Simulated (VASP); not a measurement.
Set up this calculation in VASP 6.6.1, as the native input.

```
Task                   : single point
Functional             : PBE
Potentials or basis    : VASP PAW PBE potentials, release 64 (Cr_pv, Si, Mo_sv)
Cutoff                 : 500 eV
k mesh                 : 10 × 10 × 6
Occupations            : gaussian, width 0.01 eV
Spin                   : no spin polarisation
Dipole correction      : no
Further INCAR settings : ALGO = Normal; EDIFF = 1e-06; NBANDS = 41
```

The structure of Cr2Si6Mo lies in POSCAR:

```
Cr2Si6Mo
1.0
    2.2523953080     -3.8777341222      0.0000000000
    2.2523953080      3.8777341222      0.0000000000
    0.0000000000      0.0000000000      6.4422357418
Cr Si Mo
2 6 1
Direct
    0.0000000000      0.5000000000      0.3351257537
    0.5000000000      0.0000000000      0.6648742463
    0.8399397332      0.6708158591      0.6611174200
    0.1664540366      0.8335459634      0.0000000000
    0.6708158591      0.8399397332      0.3388825800
    0.1600602668      0.3291841409      0.6611174200
    0.8335459634      0.1664540366      0.0000000000
    0.3291841409      0.1600602668      0.3388825800
    0.5000000000      0.5000000000      0.0000000000
```

The input as run:

INCAR

```
PREC     = Accurate       # precision mode
ENCUT    = 500            # plane-wave cutoff, eV
EDIFF    = 1E-6           # SCF threshold, eV
ISMEAR   = 0              # smearing method
SIGMA    = 0.01           # smearing width, eV
LREAL    = False          # projectors in reciprocal space
LASPH    = True           # aspherical terms in the spheres
NELM     = 120            # most SCF steps
ALGO     = Normal         # electronic algorithm
ISIF     = 2              # what is computed and relaxed
LWAVE    = False          # write WAVECAR
LCHARG   = False          # write CHGCAR
GGA      = PE             # functional
NBANDS   = 41             # bands
GGA_COMPAT= False
```

KPOINTS

```
regular mesh
0
Gamma
  10 10 6
```

Potentials or basis: VASP PAW PBE potentials, release 64 (Cr_pv, Si, Mo_sv).

Launch:

```sh
$ cat potpaw_PBE.64/Cr_pv/POTCAR potpaw_PBE.64/Si/POTCAR potpaw_PBE.64/Mo_sv/POTCAR > POTCAR
$ mpirun -np 1 vasp_std > vasp.out
```

It gave:

| Property | Result |
| --- | --- |
| Pressure | -0.1 GPa |
| Largest force | 0.017 eV/Å |
| Band gap on the k mesh | 0.23 eV (least direct gap 0.43 eV) |

Run time: 7.5 min on 1 thread of Intel(R) Xeon(R) Platinum 8375C CPU @ 2.90GHz (Ice Lake), with other jobs on the host, peak memory 0.56 GiB.
